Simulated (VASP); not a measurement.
# SiC (P6_3mc) in VASP: relaxation of shape and atoms at fixed volume with PBE

Aim: the relaxation of shape and atoms at fixed volume of SiC with PBE.

All numbers are computed with VASP 6.6.1; they aren't measurements. Logs are shortened: lines on timing, memory, paths and dates and some standing lists are left out, and cuts for length are marked.

**1. The cell of the first run**

The structure is hexagonal, space group P6_3mc (No. 186). Conventional cell: a = 3.191 Å, b = 3.191 Å, c = 5.240 Å, α = 90.00°, β = 90.00°, γ = 120.00°. Within 2.6 Å of Si (site symmetry 3m) lie 4 C at 1.95 to 1.97 Å. C (site symmetry 3m) has 4 Si at 1.95 to 1.97 Å within 2.6 Å.

**2. Relaxation of shape and atoms at fixed volume, PBE (11.55 Å³/atom)**

File INCAR:

```
SYSTEM = SiC
ALGO = Normal
EDIFF = 1E-6
EDIFFG = -0.01
ENCUT = 600
GGA = PE
IBRION = 2
ISIF = 4
ISMEAR = 0
LASPH = .True.
LCHARG = .False.
LREAL = .False.
LWAVE = .False.
NELM = 60
NSW = 50
PREC = Accurate
SIGMA = 0.02
```

File KPOINTS:

```
k-points
0
Gamma
  12 12 6
  0 0 0
```

File POSCAR:

```
SiC
1.0
    3.1911685425      0.0000000000      0.0000000000
   -1.5955842712      2.7636330256      0.0000000000
    0.0000000000      0.0000000000      5.2397234332
Si C
2 2
Direct
    0.6666666667      0.3333333333      0.5045747158
    0.3333333333      0.6666666667      0.0045747158
    0.6666666667      0.3333333333      0.8804252742
    0.3333333333      0.6666666667      0.3804252742
```

Potentials or basis: VASP PAW PBE potentials, release 64 (Si, C).

Run with:

```bash
$ cat potpaw_PBE.64/Si/POTCAR potpaw_PBE.64/C/POTCAR > POTCAR
$ mpirun -np 1 vasp_std > vasp.out
```

OUTCAR:

```text
SYSTEM = SiC
   EDIFF = 1E-6
   EDIFFG = -0.01
   ENCUT = 600
   GGA = PE
   IBRION = 2
   ISIF = 4
   ISMEAR = 0
   LASPH = .True.
   LREAL = .False.
   NELM = 60
   NSW = 50
   PREC = Accurate

 ion  position               nearest neighbor table
   1  0.667  0.333  0.505-   4 1.95   4 1.95   4 1.95   3 1.97
   2  0.333  0.667  0.005-   3 1.95   3 1.95   3 1.95   4 1.97
   3  0.667  0.333  0.880-   2 1.95   2 1.95   2 1.95   1 1.97
   4  0.333  0.667  0.380-   1 1.95   1 1.95   1 1.95   2 1.97

  LATTYP: Found a hexagonal cell.
 ALAT       =     3.1911685425
 C/A-ratio  =     1.6419450629

  Lattice vectors:

 A1 = (   3.1911685425,   0.0000000000,   0.0000000000)
 A2 = (  -1.5955842712,   2.7636330256,   0.0000000000)
 A3 = (   0.0000000000,   0.0000000000,   5.2397234332)

Analysis of symmetry for initial positions (statically):
=====================================================================
 Subroutine PRICEL returns:
 Original cell was already a primitive cell.

 Routine SETGRP: Setting up the symmetry group for a
 hexagonal supercell.

 Subroutine GETGRP returns: Found 12 space group operations
 (whereof  6 operations were pure point group operations)
 out of a pool of 24 trial point group operations.

The static configuration has the point symmetry C_3v.
 The point group associated with its full space group is C_6v.

Analysis of symmetry for dynamics (positions and initial velocities):
=====================================================================
 Subroutine PRICEL returns:
 Original cell was already a primitive cell.

 Routine SETGRP: Setting up the symmetry group for a
 hexagonal supercell.

 Subroutine GETGRP returns: Found 12 space group operations
 (whereof  6 operations were pure point group operations)
 out of a pool of 24 trial point group operations.

The dynamic configuration has the point symmetry C_3v.
 The point group associated with its full space group is C_6v.

 Subroutine INISYM returns: Found 12 space group operations
 (whereof  6 operations are pure point group operations),
 and found     1 'primitive' translations

----------------------------------------------------------------------------------------

                                     Primitive cell

  volume of cell :      46.2103

  direct lattice vectors                    reciprocal lattice vectors
     3.191168542  0.000000000  0.000000000     0.313364834  0.180921271  0.000000000
    -1.595584271  2.763633026  0.000000000     0.000000000  0.361842542  0.000000000
     0.000000000  0.000000000  5.239723433     0.000000000  0.000000000  0.190849768

  length of vectors
     3.191168542  3.191168543  5.239723433     0.361842542  0.361842542  0.190849768

  position of ions in fractional coordinates (direct lattice)
     0.666666667  0.333333333  0.504574716
     0.333333333  0.666666667  0.004574716
     0.666666667  0.333333333  0.880425274
     0.333333333  0.666666667  0.380425274

  ion indices of the primitive-cell ions
   primitive index   ion index
                 1           1
                 2           2
                 3           3
                 4           4

----------------------------------------------------------------------------------------

 KPOINTS: k-points

Automatic generation of k-mesh.
 Grid dimensions read from file:
 generate k-points for:   12   12    6

[... 75 lines left out ...]
   NUPDOWN=      -1.0000    fix difference up-down
   EMIN   =  10.00;   EMAX   =-10.00  energy-range for DOS
   EFERMI =   0.00;   METHOD = LEGACY
   ISMEAR =     0;   SIGMA  =   0.02  broadening in eV -4-tet -1-fermi 0-gaus
   EFERMI_NEDOS =   21; number of points for ismear=-14 and -15
   IALGO  =     38    algorithm
   IMIX   =      4    mixing-type and parameters
     AMIX     =   0.40;   BMIX     =  1.00
     AMIX_MAG =   1.60;   BMIX_MAG =  1.00
  volume/ion in A,a.u.               =      11.55        77.96
  Fermi-wavevector in a.u.,A,eV,Ry     =   1.149570  2.172372 17.980244  1.321511
  Thomas-Fermi vector in A             =   2.286239
   LORBIT       =      0    0 simple, 1 ext, 2 COOP (PROOUT), +10 PAW based schemes
   GGA     = PE    functional components
   LHFCALC =     F    Hartree Fock is set to
   AEXX    =    0.0000 exact exchange contribution
   IVDW    =     0    specifies the selected vdW correction
   LEPSILON=     F    determine dielectric tensor
   LRPA    =     F    only Hartree local field effects (RPA)
 conjugate gradient relaxation of ions
 non-spin polarized calculation
 Gauss-broadening in eV      SIGMA  =   0.02
  energy-cutoff  :      600.00
  volume of cell :       46.21
 maximum number of plane-waves:      1574
 NGX is ok and might be reduce to    28

--------------------------------------- Ionic step        1  -------------------------------------------

 number of electron      16.0000000 magnetization

 Free energy of the ion-electron system (eV)
  ---------------------------------------------------
  ext. energy  EPLUGINS =         0.00000000
  ---------------------------------------------------
  free energy    TOTEN  =       -29.87414006 eV

  energy without entropy =      -29.87414006  energy(sigma->0) =      -29.87414006

------------------------ aborting loop because EDIFF is reached ----------------------------------------

  FORCE on cell =-STRESS in cart. coord.  units (eV):
  Direction    XX          YY          ZZ          XY          YZ          ZX
  --------------------------------------------------------------------------------------
  -------------------------------------------------------------------------------------
  Total       -4.9034560     -4.9034560     -4.8511850     -0.0000000      0.0000000      0.0000000
  in kB     -170.0099678   -170.0099678   -168.1976546     -0.0000000      0.0000000      0.0000000
  external PRESSURE =    -169.4058634 kB  Pullay stress =       0.0000000 kB

 VOLUME and BASIS-vectors are now :
 -----------------------------------------------------------------------------
  energy-cutoff  :      600.00
  volume of cell :       46.21
      direct lattice vectors                 reciprocal lattice vectors
     3.191168542  0.000000000  0.000000000     0.313364834  0.180921271  0.000000000
    -1.595584271  2.763633026  0.000000000     0.000000000  0.361842542  0.000000000
     0.000000000  0.000000000  5.239723433     0.000000000  0.000000000  0.190849768

 POSITION                                       TOTAL-FORCE (eV/Angst)
 -----------------------------------------------------------------------------------
      1.59558      0.92121      2.64383        -0.000000      0.000000     -0.013564
     -0.00000      1.84242      0.02397         0.000000     -0.000000     -0.013564
      1.59558      0.92121      4.61318        -0.000000     -0.000000      0.013564
     -0.00000      1.84242      1.99332         0.000000      0.000000      0.013564
 -----------------------------------------------------------------------------------
    total drift:                               -0.000000      0.000000     -0.000040

  FREE ENERGIE OF THE ION-ELECTRON SYSTEM (eV)
  ---------------------------------------------------
  free  energy   TOTEN  =       -29.8741400578 eV

  energy  without entropy=      -29.8741400578  energy(sigma->0) =      -29.87414006

--------------------------------------- Ionic step        2  -------------------------------------------

 number of electron      16.0000000 magnetization

 Free energy of the ion-electron system (eV)
  ---------------------------------------------------
  ext. energy  EPLUGINS =         0.00000000
  ---------------------------------------------------
  free energy    TOTEN  =       -29.87415168 eV

  energy without entropy =      -29.87415168  energy(sigma->0) =      -29.87415168

 E-fermi :   7.1235     XC(G=0): -10.8728

 val. band max:        7.0446126144   @ k =   0.0000   0.0000   0.0000
 cond. band min:       9.5134408903   @ k =   0.3333   0.3333   0.0000
 fundamental gap:      2.4688282758
 Fermi energy:         7.1234531867

 k-point     1 :       0.0000    0.0000    0.0000
  band No.  band energies     occupation
      1      -7.6624      2.00000
      2      -4.5014      2.00000
      3      -1.0360      2.00000
      4       5.7921      2.00000
      5       5.7921      2.00000
      6       6.9472      2.00000
      7       7.0446      2.00000
      8       7.0446      2.00000
      9      10.9666      0.00000
     10      12.0447      0.00000
     11      13.0976      0.00000
     12      13.0976      0.00000
[... 331 lines left out ...]
 k-point    24 :       0.3333    0.0000    0.1667
  band No.  band energies     occupation
      1      -5.8645      2.00000
      2      -3.5901      2.00000
      3       0.0204      2.00000
      4       1.8559      2.00000
      5       2.4274      2.00000
      6       4.3938      2.00000
      7       5.5463      2.00000
      8       5.9819      2.00000
      9      10.1586      0.00000
     10      11.2854      0.00000
     11      13.1450      0.00000
     12      14.3429      0.00000

 [... further k-points ...]

------------------------ aborting loop because EDIFF is reached ----------------------------------------

  FORCE on cell =-STRESS in cart. coord.  units (eV):
  Direction    XX          YY          ZZ          XY          YZ          ZX
  --------------------------------------------------------------------------------------
  -------------------------------------------------------------------------------------
  Total       -4.8723117     -4.8723117     -4.9116482     -0.0000000      0.0000000      0.0000000
  in kB     -168.9301506   -168.9301506   -170.2940019     -0.0000000      0.0000000      0.0000000
  external PRESSURE =    -169.3847677 kB  Pullay stress =       0.0000000 kB

 VOLUME and BASIS-vectors are now :
 -----------------------------------------------------------------------------
  energy-cutoff  :      600.00
  volume of cell :       46.21
      direct lattice vectors                 reciprocal lattice vectors
     3.190498088 -0.000000000  0.000000000     0.313430685  0.180959290  0.000000000
    -1.595249044  2.763052395  0.000000000     0.000000000  0.361918580  0.000000000
     0.000000000  0.000000000  5.241925828     0.000000000  0.000000000  0.190769582

 POSITION                                       TOTAL-FORCE (eV/Angst)
 -----------------------------------------------------------------------------------
      1.59525      0.92102      2.64429        -0.000000     -0.000000      0.007583
     -0.00000      1.84203      0.02333         0.000000     -0.000000      0.007583
      1.59525      0.92102      4.61578         0.000000     -0.000000     -0.007583
     -0.00000      1.84203      1.99482        -0.000000      0.000000     -0.007583
 -----------------------------------------------------------------------------------
    total drift:                               -0.000000      0.000000     -0.001506

  FREE ENERGIE OF THE ION-ELECTRON SYSTEM (eV)
  ---------------------------------------------------
  free  energy   TOTEN  =       -29.8741516796 eV

  energy  without entropy=      -29.8741516796  energy(sigma->0) =      -29.87415168

 reached required accuracy - stopping structural energy minimisation
```

Wall time 64 s (1 thread of AMD EPYC 7R13 (Zen 3), shared host); peak memory 0.17 GiB.

Results:

- Free energy: -29.8742 eV
- Energy gained by relaxing: 0.0 meV/atom
- Ionic steps: 2
- Pressure after relaxing: -16.9 GPa
- Largest force after relaxing: 0.008 eV/Å
- Band gap on the k mesh: 2.47 eV (least direct gap 3.77 eV)

Forces in eV/Å, atoms in the order of the input:
```
Si   0.000  0.000  0.008
Si   0.000  0.000  0.008
C    0.000  0.000 -0.008
C    0.000  0.000 -0.008
```

Stress tensor (GPa, compression positive):
```
-16.89   0.00   0.00
  0.00 -16.89   0.00
  0.00   0.00 -17.03
```

Final structure:
```
Si C
1.0
     3.19050    0.00000    0.00000
    -1.59525    2.76305    0.00000
     0.00000    0.00000    5.24193
Si C
2 2
Cartesian
  1.5952 0.9210 2.6443
  0.0000 1.8420 0.0233
  1.5952 0.9210 4.6158
  0.0000 1.8420 1.9948
```

Levels at points of the mesh, in eV from the valence-band top:
| k point | band 4 | band 5 | band 6 | band 7 | band 8 | band 9 | band 10 | band 11 | band 12 |
| --- | --- | --- | --- | --- | --- | --- | --- | --- | --- |
| (0.00, 0.00, 0.00) | -1.25 | -1.25 | -0.10 | 0.00 | 0.00 | 3.92 | 5.00 | 6.05 | 6.05 |
| (0.50, 0.00, 0.00) | -6.05 | -5.03 | -3.09 | -2.97 | -1.16 | 2.61 | 4.10 | 6.03 | 6.72 |
| (0.00, 0.00, 0.50) | -4.24 | -0.68 | -0.68 | -0.68 | -0.68 | 4.97 | 4.97 | 6.78 | 6.78 |
| (0.50, 0.00, 0.50) | -7.77 | -2.29 | -2.29 | -2.21 | -2.21 | 3.03 | 3.03 | 4.81 | 4.81 |
